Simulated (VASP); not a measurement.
# CuF (P4/mmm) in VASP: single point with PBE0

Aim: the single point of CuF with PBE0.

Everything below comes from runs of VASP 6.6.1. Logs are shortened: lines on timing, memory, paths and dates and some standing lists are left out, and cuts for length are marked.

**1. The cell of the first run**

The typed cell holds 2 atoms: a = 2.761 Å, b = 2.761 Å, c = 2.765 Å, α = 90.00°, β = 90.00°, γ = 90.00°.

**2. Single point, PBE0**

Input file POSCAR:

```
CuF
1.0
    2.7612007410      0.0000000000      0.0000000000
    0.0000000000      2.7612007410      0.0000000000
    0.0000000000      0.0000000000      2.7653646135
Cu F
1 1
Direct
    0.0000000000      0.0000000000      0.0000000000
    0.5000000000      0.5000000000      0.5000000000
```

Input file INCAR.step1:

```
SYSTEM = CuF
PREC     = Accurate       ! precision mode
ENCUT    = 520            ! plane-wave cutoff, eV
EDIFF    = 1E-5           ! SCF threshold, eV
ISMEAR   = -1             ! smearing method
SIGMA    = 0.05           ! smearing width, eV
LREAL    = .FALSE.        ! projectors in reciprocal space
LASPH    = .TRUE.         ! aspherical terms in the spheres
NELM     = 80             ! most SCF steps
ALGO     = Normal         ! electronic algorithm
ISIF     = 2              ! what is computed and relaxed
LWAVE    = .TRUE.         ! write WAVECAR
NBANDS   = 16             ! bands
GGA      = PE             ! functional
```

Input file INCAR.step2:

```
SYSTEM = CuF
PREC     = Accurate       ! precision mode
ENCUT    = 520            ! plane-wave cutoff, eV
EDIFF    = 1E-6           ! SCF threshold, eV
ISMEAR   = -1             ! smearing method
SIGMA    = 0.05           ! smearing width, eV
LREAL    = .FALSE.        ! projectors in reciprocal space
LASPH    = .TRUE.         ! aspherical terms in the spheres
NELM     = 80             ! most SCF steps
ALGO     = Normal         ! electronic algorithm
ISIF     = 2              ! what is computed and relaxed
LWAVE    = .FALSE.        ! write WAVECAR
LCHARG   = .TRUE.         ! write CHGCAR
GGA      = PE             ! functional
LHFCALC  = .TRUE.         ! exact exchange
AEXX     = 0.25           ! exact-exchange fraction
PRECFOCK = Normal       
LELF     = .TRUE.         ! ELF
LVHAR    = .TRUE.       
NBANDS   = 16             ! bands
ISTART   = 1
```

Input file KPOINTS:

```
Automatic mesh
0
G
  6 6 4
  0 0 0
```

Potentials or basis: VASP PAW PBE potentials, release 64 (Cu, F).

Command:

```bash
$ cat potpaw_PBE.64/Cu/POTCAR potpaw_PBE.64/F/POTCAR > POTCAR
$ cp INCAR.step1 INCAR
$ mpirun -np 1 vasp_std > vasp.out
$ cp INCAR.step2 INCAR
$ mpirun -np 1 vasp_std > vasp.out
```

OUTCAR:

```text
SYSTEM = CuF
   PREC = Accurate
   ENCUT = 520
   EDIFF = 1E-6
   ISMEAR = -1
   LREAL = .FALSE.
   LASPH = .TRUE.
   NELM = 80
   ISIF = 2
   GGA = PE
   LHFCALC = .TRUE.
   AEXX = 0.25
   PRECFOCK = Normal
   ISTART = 1

 ion  position               nearest neighbor table
   1  0.000  0.000  0.000-
   2  0.500  0.500  0.500-

  LATTYP: Found a simple tetragonal cell.
 ALAT       =     2.7612007410
 C/A-ratio  =     1.0015079934

  Lattice vectors:

 A1 = (   2.7612007410,   0.0000000000,   0.0000000000)
 A2 = (   0.0000000000,   2.7612007410,   0.0000000000)
 A3 = (   0.0000000000,   0.0000000000,   2.7653646135)

Analysis of symmetry for initial positions (statically):
=====================================================================
 Subroutine PRICEL returns:
 Original cell was already a primitive cell.

 Routine SETGRP: Setting up the symmetry group for a
 simple tetragonal supercell.

 Subroutine GETGRP returns: Found 16 space group operations
 (whereof 16 operations were pure point group operations)
 out of a pool of 16 trial point group operations.

The static configuration has the point symmetry D_4h.

Analysis of symmetry for dynamics (positions and initial velocities):
=====================================================================
 Subroutine PRICEL returns:
 Original cell was already a primitive cell.

 Routine SETGRP: Setting up the symmetry group for a
 simple tetragonal supercell.

 Subroutine GETGRP returns: Found 16 space group operations
 (whereof 16 operations were pure point group operations)
 out of a pool of 16 trial point group operations.

The dynamic configuration has the point symmetry D_4h.

 Subroutine INISYM returns: Found 16 space group operations
 (whereof 16 operations are pure point group operations),
 and found     1 'primitive' translations

----------------------------------------------------------------------------------------

                                     Primitive cell

  volume of cell :      21.0838

  direct lattice vectors                    reciprocal lattice vectors
     2.761200741  0.000000000  0.000000000     0.362161282  0.000000000  0.000000000
     0.000000000  2.761200741  0.000000000     0.000000000  0.362161282  0.000000000
     0.000000000  0.000000000  2.765364614     0.000000000  0.000000000  0.361615967

  length of vectors
     2.761200741  2.761200741  2.765364614     0.362161282  0.362161282  0.361615967

  position of ions in fractional coordinates (direct lattice)
     0.000000000  0.000000000  0.000000000
     0.500000000  0.500000000  0.500000000

  ion indices of the primitive-cell ions
   primitive index   ion index
                 1           1
                 2           2

----------------------------------------------------------------------------------------

 KPOINTS: Automatic mesh

Automatic generation of k-mesh.
 Grid dimensions read from file:
 generate k-points for:    6    6    4

 Generating k-lattice:

  Cartesian coordinates                     Fractional coordinates (reciprocal lattice)
     0.060360214  0.000000000  0.000000000     0.166666667  0.000000000  0.000000000
     0.000000000  0.060360214  0.000000000     0.000000000  0.166666667  0.000000000
     0.000000000  0.000000000  0.090403992     0.000000000  0.000000000  0.250000000

  Length of vectors
     0.060360214  0.060360214  0.090403992

  Shift w.r.t. Gamma in fractional coordinates (k-lattice)
     0.000000000  0.000000000  0.000000000

 Subroutine IBZKPT returns following result:
 ===========================================

 Found     30 irreducible k-points:

 Following reciprocal coordinates:
            Coordinates               Weight
  0.000000  0.000000  0.000000      1.000000
  0.166667  0.000000  0.000000      4.000000
  0.333333  0.000000  0.000000      4.000000
  0.500000  0.000000  0.000000      2.000000
  0.166667  0.166667  0.000000      4.000000
  0.333333  0.166667  0.000000      8.000000
[... 16 lines left out ...]
  0.333333  0.000000  0.500000      4.000000
  0.500000  0.000000  0.500000      2.000000
 [... further k-points ...]
   k-points           NKPTS =     30   k-points in BZ     NKDIM =    144   number of bands    NBANDS=     16
   number of dos      NEDOS =    301   number of ions     NIONS =      2
   total plane-waves  NPLWV =  13824
   dimension x,y,z NGX =    24 NGY =   24 NGZ =   24
   dimension x,y,z NGXF=    48 NGYF=   48 NGZF=   48
   ions per type =               1   1
   NGX,Y,Z   is equivalent  to a cutoff of  14.45, 14.45, 14.43 a.u.
   NGXF,Y,Z  is equivalent  to a cutoff of  28.90, 28.90, 28.86 a.u.
 SYSTEM =  CuF
   PREC   = accura    normal or accurate (medium, high low for compatibility)
   ISTART =      1    job   : 0-new  1-cont  2-samecut
   ICHARG =      0    charge: 1-file 2-atom 10-const
   ISPIN  =      1    spin polarized calculation?
   LNONCOLLINEAR =      F non collinear calculations
   LSORBIT =      F    spin-orbit coupling
   LASPH  =      T    aspherical Exc in radial PAW
   ENCUT  =  520.0 eV  38.22 Ry    6.18 a.u.   5.13  5.13  5.14*2*pi/ulx,y,z
   NELM   =     80;   NELMIN=  2; NELMDL=  0     # of ELM steps
   EDIFF  = 0.1E-05   stopping-criterion for ELM
   LREAL  =      F    real-space projection
   EDIFFG = 0.1E-04   stopping-criterion for IOM
   NSW    =      0    number of steps for IOM
   IBRION =     -1    ionic relax: 0-MD 1-quasi-New 2-CG
   NFREE  =      0    steps in history (QN), initial steepest desc. (CG)
   ISIF   =      2    stress and relaxation
   ISYM   =      3    0-nonsym 1-usesym 2-fastsym
   POTIM  = 0.5000    time-step for ionic-motion
   TEBEG  =    0.0;   TEEND  =   0.0 temperature during run
   PSTRESS=    0.0 pullay stress
   NELECT =      18.0000    total number of electrons
   NUPDOWN=      -1.0000    fix difference up-down
   EMIN   =  10.00;   EMAX   =-10.00  energy-range for DOS
   EFERMI =   0.00;   METHOD = LEGACY
   ISMEAR =    -1;   SIGMA  =   0.05  broadening in eV -4-tet -1-fermi 0-gaus
   EFERMI_NEDOS =   21; number of points for ismear=-14 and -15
   IALGO  =     38    algorithm
   IMIX   =      1    mixing-type and parameters
     AMIX     =   0.40;   BMIX     =  1.00
     AMIX_MAG =   1.60;   BMIX_MAG =  1.00
  volume/ion in A,a.u.               =      10.54        71.14
  Fermi-wavevector in a.u.,A,eV,Ry     =   1.553041  2.934822 32.816380  2.411936
  Thomas-Fermi vector in A             =   2.657329
   LORBIT       =      0    0 simple, 1 ext, 2 COOP (PROOUT), +10 PAW based schemes
   GGA     = PE    functional components
   LHFCALC =     T    Hartree Fock is set to
   PRECFOCK=normal    Normal, Fast or Accurate (Low or Medium for compatibility)
   ENCUT4O =  -1.0   cutoff for four orbital integrals eV
   NKREDX  =     1    reduce k-point grid by
   NKREDY  =     1    reduce k-point grid by
   NKREDZ  =     1    reduce k-point grid by
   AEXX    =    0.2500 exact exchange contribution
   HFSCREEN=    0.0000 screening length (either q_TF or 0.3 A-1)
   HFSCREENC=   0.0000 screening length for correlation (either q_TF or 0.3 A-1)
   ENCUTFOCK=  -1.0 apply spherical cutoff to Coloumb kernel
   IVDW    =     0    specifies the selected vdW correction
   LEPSILON=     F    determine dielectric tensor
   LRPA    =     F    only Hartree local field effects (RPA)
 non-spin polarized calculation
  energy-cutoff  :      520.00
  volume of cell :       21.08
 maximum number of plane-waves:       587
 NGX is ok and might be reduce to    24

 number of electron      18.0000015 magnetization

 Free energy of the ion-electron system (eV)
  ---------------------------------------------------
  ext. energy  EPLUGINS =         0.00000000
  ---------------------------------------------------
  free energy    TOTEN  =        -9.33564589 eV

  energy without entropy =       -9.33562921  energy(sigma->0) =       -9.33563755

 E-fermi :   3.4488     XC(G=0):  -9.0983

 val. band max:        3.0009250746   @ k =   0.5000   0.5000   0.5000
 cond. band min:       3.7804126176   @ k =   0.0000   0.0000   0.0000
 fundamental gap:      0.7794875431
 Fermi energy:         3.4487989291

 k-point     1 :       0.0000    0.0000    0.0000
  band No.  band energies     occupation
      1     -22.9207      2.00000
      2      -1.6842      2.00000
      3      -1.6530      2.00000
      4      -1.6530      2.00000
      5       0.9484      2.00000
      6       0.9516      2.00000
[... 8 lines left out ...]
     15      23.2586      0.00000
     16      37.0363      0.00000

 k-point     2 :       0.1667    0.0000    0.0000
  band No.  band energies     occupation
      1     -22.8237      2.00000
      2      -2.8182      2.00000
      3      -1.7250      2.00000
      4      -1.6988      2.00000
      5       1.0083      2.00000
      6       1.3715      2.00000
[... 8 lines left out ...]
     15      26.1341      0.00000
     16      32.5699      0.00000

 k-point     3 :       0.3333    0.0000    0.0000
  band No.  band energies     occupation
      1     -22.6223      2.00000
      2      -4.4033      2.00000
      3      -1.8058      2.00000
      4      -1.7845      2.00000
      5       1.1251      2.00000
      6       2.1386      2.00000
[... 8 lines left out ...]
     15      28.6325      0.00000
     16      30.0361      0.00000

 k-point     4 :       0.5000    0.0000    0.0000
  band No.  band energies     occupation
      1     -22.5184      2.00000
      2      -5.0394      2.00000
      3      -1.8460      2.00000
      4      -1.8261      2.00000
      5       1.1843      2.00000
      6       2.4472      2.00000
[... 8 lines left out ...]
     15      26.8422      0.00000
     16      32.6505      0.00000

 k-point     5 :       0.1667    0.1667    0.0000
  band No.  band energies     occupation
      1     -22.7333      2.00000
      2      -2.9923      2.00000
      3      -2.3458      2.00000
      4      -1.7167      2.00000
      5       1.2074      2.00000
      6       1.5808      2.00000
[... 8 lines left out ...]
     15      28.1104      0.00000
     16      30.2913      0.00000

 k-point     6 :       0.3333    0.1667    0.0000
  band No.  band energies     occupation
      1     -22.5464      2.00000
      2      -4.1769      2.00000
      3      -2.3873      2.00000
      4      -1.7064      2.00000
      5       1.2960      2.00000
      6       2.1990      2.00000
[... 8 lines left out ...]
     15      28.7535      0.00000
     16      31.5526      0.00000
[... 267 lines left out ...]
 k-point    21 :       0.0000    0.0000    0.5000
  band No.  band energies     occupation
      1     -22.5218      2.00000
      2      -5.0415      2.00000
      3      -1.8298      2.00000
      4      -1.8298      2.00000
      5       1.1789      2.00000
      6       2.4515      2.00000
[... 8 lines left out ...]
     15      26.8555      0.00000
     16      32.6883      0.00000

 k-point    22 :       0.1667    0.0000    0.5000
  band No.  band energies     occupation
      1     -22.4529      2.00000
      2      -4.7495      2.00000
      3      -2.3308      2.00000
      4      -1.6893      2.00000
      5       1.3091      2.00000
      6       2.2460      2.00000
[... 8 lines left out ...]
     15      29.2904      0.00000
     16      30.6347      0.00000

 k-point    23 :       0.3333    0.0000    0.5000
  band No.  band energies     occupation
      1     -22.3115      2.00000
      2      -4.0907      2.00000
      3      -3.2744      2.00000
      4      -1.3722      2.00000
      5       1.3684      2.00000
      6       1.7016      2.00000
[... 8 lines left out ...]
     15      30.2960      0.00000
     16      30.6589      0.00000

 k-point    24 :       0.5000    0.0000    0.5000
  band No.  band energies     occupation
      1     -22.2383      2.00000
      2      -3.7161      2.00000
      3      -3.7081      2.00000
      4      -1.1883      2.00000
      5       1.2711      2.00000
      6       1.4999      2.00000
[... 8 lines left out ...]
     15      29.7268      0.00000
     16      29.7298      0.00000

 [... further k-points ...]

------------------------ aborting loop because EDIFF is reached ----------------------------------------

  FORCE on cell =-STRESS in cart. coord.  units (eV):
  Direction    XX          YY          ZZ          XY          YZ          ZX
  --------------------------------------------------------------------------------------
  -------------------------------------------------------------------------------------
  Total       -0.0356693     -0.0356693     -0.0372693      0.0000000      0.0000000      0.0000000
  in kB       -2.7105459     -2.7105459     -2.8321290      0.0000000      0.0000000      0.0000000
  external PRESSURE =      -2.7510736 kB  Pullay stress =       0.0000000 kB

 VOLUME and BASIS-vectors are now :
 -----------------------------------------------------------------------------
  energy-cutoff  :      520.00
  volume of cell :       21.08
      direct lattice vectors                 reciprocal lattice vectors
     2.761200741  0.000000000  0.000000000     0.362161282  0.000000000  0.000000000
     0.000000000  2.761200741  0.000000000     0.000000000  0.362161282  0.000000000
     0.000000000  0.000000000  2.765364614     0.000000000  0.000000000  0.361615967

 POSITION                                       TOTAL-FORCE (eV/Angst)
 -----------------------------------------------------------------------------------
      0.00000      0.00000      0.00000         0.000000      0.000000      0.000000
      1.38060      1.38060      1.38268         0.000000      0.000000      0.000000
 -----------------------------------------------------------------------------------
    total drift:                                0.000000     -0.000000     -0.000001

  FREE ENERGIE OF THE ION-ELECTRON SYSTEM (eV)
  ---------------------------------------------------
  free  energy   TOTEN  =        -9.3356458887 eV

  energy  without entropy=       -9.3356292058  energy(sigma->0) =       -9.33563755
```

Run time: 11 min. Hardware: 1 thread of Intel Xeon Platinum 8488C (Sapphire Rapids), shared host; peak memory 0.15 GiB.

What came out:

| Property | Result |
| --- | --- |
| Free energy | -9.3356 eV |
| Pressure | -0.3 GPa |
| Band gap on the k mesh | 0.78 eV (least direct gap 1.37 eV) |

Caveat: the k points lie up to 0.57 Å⁻¹ apart; the PAW data sets were made with another functional, which shifts forces and pressure a little.
